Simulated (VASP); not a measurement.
Runs of VASP 6.6.1 on Cu. The structure is that of space group P6_3/mmc (No. 194), or close to it. The cells are those of the table. This isn't the form of Cu at room conditions, which is fcc.

```csv
task,level,cell,gap on the mesh (eV),pressure (GPa),relaxed volume (Å³/atom)
single point,PBEsol,"a = 2.515, b = 2.515, c = 8.262 Å, angles 90.0, 90.0, 120.0°, 4 atoms",none,0.9,-
single point,PBEsol+D3(BJ),"a = 2.478, b = 2.478, c = 8.135 Å, angles 90.0, 90.0, 120.0°, 4 atoms",none,0.7,-
relaxation of cell and atoms,PBEsol,"relaxed from a = 2.531, b = 2.531, c = 8.262 Å, angles 90.0, 90.0, 120.0°, 4 atoms",none,0.2,11.35
single point,BLYP+D3(BJ),"a = 2.500, b = 2.500, c = 8.233 Å, angles 90.0, 90.0, 120.0°, 4 atoms",none,(b),-
relaxation of cell and atoms,PBEsol+D3(BJ),"relaxed from a = 2.531, b = 2.531, c = 8.262 Å, angles 90.0, 90.0, 120.0°, 4 atoms",none,-0.1,(a)
```

Alike in all rows: potentials or basis VASP PAW PBE potentials, release 64 (Cu); no spin polarisation; k mesh 9 × 9 × 3; cutoff (eV) 600; smearing gaussian 0.05 eV.

Problem. Fill in the values left out.

Solution. (a) 10.85; (b) 0.8.

Caveats: the PAW data sets were made with another functional, which shifts forces and pressure a little; the dispersion term is far too large for a dense solid, which distorts pressure and volume (at least some runs).

A gap of «none» marks levels without a gap at the run's occupations.

Wall times with 4 atoms in the input: PBEsol+D3(BJ) single point, 42 s; PBEsol single point, 45 s; BLYP+D3(BJ) single point, 66 s; PBEsol cell relaxation, 98 s; PBEsol+D3(BJ) cell relaxation, 1.9 min. They ran on one MPI rank of Intel Xeon 6975P-C (Granite Rapids). Launch command: `mpirun -np 1 vasp_std > vasp.out`. Each time covers all that its run computed. The hosts were shared, so the times are rough.
